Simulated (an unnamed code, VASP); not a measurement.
# Two plane-wave programs on SnMo

File POSCAR:

```
SnMo
1.0
    0.0000000000      2.7479477800      2.7479477800
    2.7479477800      0.0000000000      2.7479477800
    2.7479477800      2.7479477800      0.0000000000
Sn Mo
1 1
Direct
    0.5000000000      0.5000000000      0.5000000000
    0.0000000000      0.0000000000      0.0000000000
```

INCAR.step1

```
ALGO = Normal
EDIFF = 1E-5
ENCUT = 550
GGA = PE
GGA_COMPAT = False
ISMEAR = -4
LASPH = True
LCHARG = False
LREAL = False
LWAVE = True
NBANDS = 21
NELM = 120
PREC = Accurate
SIGMA = 0.1
```

INCAR.step2

```
ALGO = Normal
EDIFF = 1E-6
ENCUT = 550
GGA_COMPAT = False
ISIF = 2
ISMEAR = -4
ISTART = 1
LASPH = True
LCHARG = False
LMIXTAU = True
LREAL = False
LWAVE = False
METAGGA = R2SCAN
NBANDS = 21
NELM = 120
PREC = Accurate
SIGMA = 0.1
```

KPOINTS

```
k-points
0
Gamma
  6 6 6
```

Input for the unnamed code:

```yaml
crystal:
  lattice:
    - [0.0, 2.74794778, 2.74794778]
    - [2.74794778, 0.0, 2.74794778]
    - [2.74794778, 2.74794778, 0.0]
  atoms:
    - { symbol: Sn, position: [0.5, 0.5, 0.5] }
    - { symbol: Mo, position: [0.0, 0.0, 0.0] }
  symmetry: { tolerance: 0.0003 }
kpoints:
  mp_grid: { grid: [6, 6, 6], shift: [0, 0, 0] }
magnetization:
  spin_polarized: false
scf:
  occupations: { method: tetrahedron_uncorrected }
hamiltonian:
  pseudopotentials: { kind: paw }
  xc: r2scan
basis:
  ecutwfc: 500
output:
  forces: true
  stress: true
  eigenvalues: true
  write_density: true
  write_potential: true
  elf: true
  volumetric_format: npy
```

Alike in both runs: task single point; functional r2SCAN; k mesh 6 × 6 × 6; no spin polarisation.

```csv
,VASP,unnamed code
version,VASP 6.6.1,unnamed code
potentials or method,"VASP PAW PBE potentials, release 64 (Sn_d, Mo_sv), cutoff 550 eV",PAW plane waves
occupations,tetrahedron,tetrahedron-uncorrected
valence electrons in the cell,28,28
```

The unnamed code gave:

| Item | Value |
| --- | --- |
| gap on the k mesh at the Fermi level (eV) | none |
| pressure (GPa) | -0.1 |

Problem. Which values does VASP return?

Solution. gap on the k mesh at the Fermi level (eV): none; pressure (GPa): 0.3.

VASP's potentials were made for PBE, not for r2SCAN. A gap of «none» marks a metal or a gap that the smearing closes. The unnamed code's warnings: band table not solved further.

Time and hardware:

|  | unnamed code | VASP |
| --- | --- | --- |
| wall time | 2.9 s | not given |
| run on | 1 thread | 1 core |
| processor | Intel Xeon Platinum 8259CL (Skylake/Cascade Lake) | Intel Xeon Platinum 8488C (Sapphire Rapids) |
| launch command | `dft run input.yaml --threads 1 --pin off --max-ram 2560MiB --backend cpu --events-out ev --progress --plain --runs-dir out` | `mpirun -np 1 vasp_std > vasp.out` |

Each time is that of a single run on a host shared with other jobs, which can slow it. A time includes anything else that the run computed. The unnamed code was a development build. These times show the scale of the cost.
